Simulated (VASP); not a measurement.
# TaGe3Pt2 (P-4m2) in VASP: settings compared, part 2 of 2

VASP 6.6.1. The steps go on from the part before.

## 4. Single point, r2SCAN

This run uses another cell than the first one, of 17.09 Å³/atom.

Contents of POSCAR:

```
TaGe3Pt2
1.0
    3.7193165430      0.0000000000      0.0000000000
    0.0000000000      3.7193165430      0.0000000000
    0.0000000000      0.0000000000      7.4130368013
Ta Ge Pt
1 3 2
Direct
    0.0000000000      0.0000000000      0.0000000000
    0.0000000000      0.5000000000      0.3518300345
    0.5000000000      0.0000000000      0.6481699655
    0.5000000000      0.5000000000      0.0000000000
    0.0000000000      0.5000000000      0.7012229029
    0.5000000000      0.0000000000      0.2987770971
```

Contents of INCAR.step1:

```
  PREC = Accurate
  ENCUT = 550
  ISMEAR = 0
  SIGMA = 0.1
  LREAL = False
  LASPH = True
  NELM = 120
  NBANDS = 46
  GGA = PE
  ALGO = Normal
  EDIFF = 1E-5
  LWAVE = True
  LCHARG = False
  GGA_COMPAT = False
```

Contents of INCAR.step2:

```
  PREC = Accurate
  ENCUT = 550
  EDIFF = 1E-6
  ISMEAR = 0
  SIGMA = 0.1
  LREAL = False
  LASPH = True
  NELM = 120
  ALGO = Normal
  ISIF = 2
  LWAVE = False
  LCHARG = False
  METAGGA = R2SCAN
  LMIXTAU = True
  NBANDS = 46
  ISTART = 1
  GGA_COMPAT = False
```

Contents of KPOINTS:

```
regular mesh
0
Gamma
  8 8 4
```

Potentials or basis: VASP PAW PBE potentials, release 64 (Ta_pv, Ge_d, Pt).

The run is started by

```sh
cat potpaw_PBE.64/Ta_pv/POTCAR potpaw_PBE.64/Ge_d/POTCAR potpaw_PBE.64/Pt/POTCAR > POTCAR
cp INCAR.step1 INCAR
mpirun -np 1 vasp_std > vasp.out
cp INCAR.step2 INCAR
mpirun -np 1 vasp_std > vasp.out
```

OUTCAR:

```text
PREC = Accurate
   ENCUT = 550
   EDIFF = 1E-6
   ISMEAR = 0
   LREAL = False
   LASPH = True
   NELM = 120
   ISIF = 2
   METAGGA = R2SCAN
   ISTART = 1

 ion  position               nearest neighbor table
   1  0.000  0.000  0.000-   4 2.63   4 2.63   4 2.63   4 2.63   5 2.89   6 2.89   6 2.89   5 2.89
                             3 3.20   2 3.20   3 3.20   2 3.20
   2  0.000  0.500  0.352-   5 2.59   6 2.66   6 2.66   6 2.66   6 2.66   1 3.20   1 3.20
   3  0.500  0.000  0.648-   6 2.59   5 2.66   5 2.66   5 2.66   5 2.66   1 3.20   1 3.20
   4  0.500  0.500  0.000-   1 2.63   1 2.63   1 2.63   1 2.63   6 2.89   6 2.89   5 2.89   5 2.89

   5  0.000  0.500  0.701-   2 2.59   3 2.66   3 2.66   3 2.66   3 2.66   1 2.89   4 2.89   4 2.89
                             1 2.89
   6  0.500  0.000  0.299-   3 2.59   2 2.66   2 2.66   2 2.66   2 2.66   4 2.89   1 2.89   4 2.89
                             1 2.89

  LATTYP: Found a simple tetragonal cell.
 ALAT       =     3.7193165430
 C/A-ratio  =     1.9931180139

  Lattice vectors:

 A1 = (   3.7193165430,   0.0000000000,   0.0000000000)
 A2 = (   0.0000000000,   3.7193165430,   0.0000000000)
 A3 = (   0.0000000000,   0.0000000000,   7.4130368013)

Analysis of symmetry for initial positions (statically):
=====================================================================
 Subroutine PRICEL returns:
 Original cell was already a primitive cell.

 Routine SETGRP: Setting up the symmetry group for a
 simple tetragonal supercell.

 Subroutine GETGRP returns: Found  8 space group operations
 (whereof  8 operations were pure point group operations)
 out of a pool of 16 trial point group operations.

The static configuration has the point symmetry D_2d.

Analysis of symmetry for dynamics (positions and initial velocities):
=====================================================================
 Subroutine PRICEL returns:
 Original cell was already a primitive cell.

 Routine SETGRP: Setting up the symmetry group for a
 simple tetragonal supercell.

 Subroutine GETGRP returns: Found  8 space group operations
 (whereof  8 operations were pure point group operations)
 out of a pool of 16 trial point group operations.

The dynamic configuration has the point symmetry D_2d.

 Subroutine INISYM returns: Found  8 space group operations
 (whereof  8 operations are pure point group operations),
 and found     1 'primitive' translations

----------------------------------------------------------------------------------------

                                     Primitive cell

  volume of cell :     102.5469

  direct lattice vectors                    reciprocal lattice vectors
     3.719316543  0.000000000  0.000000000     0.268866602  0.000000000  0.000000000
     0.000000000  3.719316543  0.000000000     0.000000000  0.268866602  0.000000000
     0.000000000  0.000000000  7.413036801     0.000000000  0.000000000  0.134897482

  length of vectors
     3.719316543  3.719316543  7.413036801     0.268866602  0.268866602  0.134897482

  position of ions in fractional coordinates (direct lattice)
[... 39 lines left out ...]

 Found     45 irreducible k-points:

 Following reciprocal coordinates:
            Coordinates               Weight
  0.000000  0.000000  0.000000      1.000000
  0.125000  0.000000  0.000000      4.000000
  0.250000  0.000000  0.000000      4.000000
  0.375000  0.000000  0.000000      4.000000
  0.500000  0.000000  0.000000      2.000000
  0.125000  0.125000  0.000000      4.000000
[... 16 lines left out ...]
  0.375000  0.125000  0.250000     16.000000
  0.500000  0.125000  0.250000      8.000000
 [... further k-points ...]
   k-points           NKPTS =     45   k-points in BZ     NKDIM =     45   number of bands    NBANDS=     46
   number of dos      NEDOS =    301   number of ions     NIONS =      6
   total plane-waves  NPLWV =  47040
   dimension x,y,z NGX =    28 NGY =   28 NGZ =   60
   dimension x,y,z NGXF=    56 NGYF=   56 NGZF=  120
   ions per type =               1   3   2
   NGX,Y,Z   is equivalent  to a cutoff of  12.52, 12.52, 13.46 a.u.
   NGXF,Y,Z  is equivalent  to a cutoff of  25.03, 25.03, 26.91 a.u.
 SYSTEM =  unknown system
   PREC   = accura    normal or accurate (medium, high low for compatibility)
   ISTART =      1    job   : 0-new  1-cont  2-samecut
   ICHARG =      0    charge: 1-file 2-atom 10-const
   ISPIN  =      1    spin polarized calculation?
   LNONCOLLINEAR =      F non collinear calculations
   LSORBIT =      F    spin-orbit coupling
   LASPH  =      T    aspherical Exc in radial PAW
   ENCUT  =  550.0 eV  40.42 Ry    6.36 a.u.   7.11  7.11 14.18*2*pi/ulx,y,z
   NELM   =    120;   NELMIN=  2; NELMDL=  0     # of ELM steps
   EDIFF  = 0.1E-05   stopping-criterion for ELM
   LREAL  =      F    real-space projection
   EDIFFG = 0.1E-04   stopping-criterion for IOM
   NSW    =      0    number of steps for IOM
   IBRION =     -1    ionic relax: 0-MD 1-quasi-New 2-CG
   NFREE  =      0    steps in history (QN), initial steepest desc. (CG)
   ISIF   =      2    stress and relaxation
   ISYM   =      2    0-nonsym 1-usesym 2-fastsym
   POTIM  = 0.5000    time-step for ionic-motion
   TEBEG  =    0.0;   TEEND  =   0.0 temperature during run
   PSTRESS=    0.0 pullay stress
   NELECT =      73.0000    total number of electrons
   NUPDOWN=      -1.0000    fix difference up-down
   EMIN   =  10.00;   EMAX   =-10.00  energy-range for DOS
   EFERMI =   0.00;   METHOD = LEGACY
   ISMEAR =     0;   SIGMA  =   0.10  broadening in eV -4-tet -1-fermi 0-gaus
   EFERMI_NEDOS =   21; number of points for ismear=-14 and -15
   IALGO  =     38    algorithm
   IMIX   =      4    mixing-type and parameters
     AMIX     =   0.40;   BMIX     =  1.00
     AMIX_MAG =   1.60;   BMIX_MAG =  1.00
  volume/ion in A,a.u.               =      17.09       115.34
  Fermi-wavevector in a.u.,A,eV,Ry     =   1.461756  2.762319 29.071996  2.136731
  Thomas-Fermi vector in A             =   2.578050
   LORBIT       =      0    0 simple, 1 ext, 2 COOP (PROOUT), +10 PAW based schemes
   METAGGA = R2SCAN    functional components
   LHFCALC =     F    Hartree Fock is set to
   AEXX    =    0.0000 exact exchange contribution
   IVDW    =     0    specifies the selected vdW correction
   LEPSILON=     F    determine dielectric tensor
   LRPA    =     F    only Hartree local field effects (RPA)
 non-spin polarized calculation
 Gauss-broadening in eV      SIGMA  =   0.10
  energy-cutoff  :      550.00
  volume of cell :      102.55
 maximum number of plane-waves:      3024
   NGX = 15   NGY = 15   NGZ = 29

 number of electron      72.9999981 magnetization

 Free energy of the ion-electron system (eV)
  ---------------------------------------------------
  ext. energy  EPLUGINS =         0.00000000
  ---------------------------------------------------
  free energy    TOTEN  =      -194.33970664 eV

  energy without entropy =     -194.32721569  energy(sigma->0) =     -194.33346116

 E-fermi :   8.1320     XC(G=0): -13.3773

 val. band max:        8.1164578832   @ k =   0.5000   0.2500   0.2500
 cond. band min:       8.1667490362   @ k =   0.1250   0.1250   0.2500
 fundamental gap:      0.0502911529
 Fermi energy:         8.1319563728

 k-point     1 :       0.0000    0.0000    0.0000
  band No.  band energies     occupation
      1     -28.3377      2.00000
      2     -28.3313      2.00000
      3     -28.3313      2.00000
      4     -17.3486      2.00000
      5     -17.3001      2.00000
      6     -17.3001      2.00000
[... 1165 lines left out ...]
     45      14.0989      0.00000
     46      14.2142      0.00000

 [... further k-points ...]

------------------------ aborting loop because EDIFF is reached ----------------------------------------

  FORCE on cell =-STRESS in cart. coord.  units (eV):
  Direction    XX          YY          ZZ          XY          YZ          ZX
  --------------------------------------------------------------------------------------
  -------------------------------------------------------------------------------------
  Total       -2.5815748     -2.5815748     -2.0977161      0.0000000     -0.0000000      0.0000000
  in kB      -40.3341449    -40.3341449    -32.7744073      0.0000000     -0.0000000      0.0000000
  external PRESSURE =     -37.8142324 kB  Pullay stress =       0.0000000 kB

 VOLUME and BASIS-vectors are now :
 -----------------------------------------------------------------------------
  energy-cutoff  :      550.00
  volume of cell :      102.55
      direct lattice vectors                 reciprocal lattice vectors
     3.719316543  0.000000000  0.000000000     0.268866602  0.000000000  0.000000000
     0.000000000  3.719316543  0.000000000     0.000000000  0.268866602  0.000000000
     0.000000000  0.000000000  7.413036801     0.000000000  0.000000000  0.134897482

 POSITION                                       TOTAL-FORCE (eV/Angst)
 -----------------------------------------------------------------------------------
      0.00000      0.00000      0.00000         0.000000     -0.000000      0.000000
      0.00000      1.85966      2.60813         0.000000     -0.000000      0.032949
      1.85966      0.00000      4.80491         0.000000     -0.000000     -0.032949
      1.85966      1.85966      0.00000        -0.000000      0.000000      0.000000
      0.00000      1.85966      5.19819         0.000000     -0.000000     -0.106320
      1.85966      0.00000      2.21485         0.000000     -0.000000      0.106320
 -----------------------------------------------------------------------------------
    total drift:                                0.000000      0.000000      0.000000

  FREE ENERGIE OF THE ION-ELECTRON SYSTEM (eV)
  ---------------------------------------------------
  free  energy   TOTEN  =      -194.3397066378 eV

  energy  without entropy=     -194.3272156859  energy(sigma->0) =     -194.33346116
```

Wall time 14 min (1 thread of Oxide Virtual Turin-like, shared host); peak memory 0.33 GiB.

Results:

```yaml
Free_energy: -194.3397 eV
Pressure: -3.8 GPa
Largest_force: 0.106 eV/Å
Band_gap_on_the_k_mesh: zero (an odd number of electrons rules out a gap without spin polarisation)
```

Forces on the atoms (eV/Å):
```
Ta   0.000  0.000  0.000
Ge   0.000  0.000  0.033
Ge   0.000  0.000 -0.033
Ge   0.000  0.000  0.000
Pt   0.000  0.000 -0.106
Pt   0.000  0.000  0.106
```

Caveat: the cell stands under tension; the PAW data sets were made with another functional, which shifts forces and pressure a little; spin-orbit coupling is left out, which moves the levels of the heavy elements; an odd number of electrons without spin polarisation forces a metal; a magnetic or distorted state may lie lower.

## 5. Overview

```tsv
level	cell	k mesh	cutoff (eV)	gap on the mesh (eV)	pressure (GPa)	largest force (eV/Å)
PBE	a = 4.450, b = 4.450, c = 6.089 Å, 6 atoms, atomic positions A	8 × 8 × 6	500	none	-6.9	0.01
PBE	a = 4.504, b = 4.504, c = 6.169 Å, 6 atoms, atomic positions B	8 × 8 × 6	500	none	-10.3	0.01
r2SCAN	a = 3.719, b = 3.719, c = 7.413 Å, 6 atoms, atomic positions C	8 × 8 × 4	550	none	-3.8	0.11
```

Alike in all rows: task single point; potentials or basis VASP PAW PBE potentials, release 64 (Ta_pv, Ge_d, Pt); no spin polarisation; smearing gaussian 0.1 eV.

Caveats: the cell stands under tension; spin-orbit coupling is left out, which moves the levels of the heavy elements; an odd number of electrons without spin polarisation forces a metal; a magnetic or distorted state may lie lower; the PAW data sets were made with another functional, which shifts forces and pressure a little (at least some runs).

Absolute energies hang on the potentials; compare differences alone.

The gap in the log of VASP goes by the Fermi energy; the results here count the filled bands.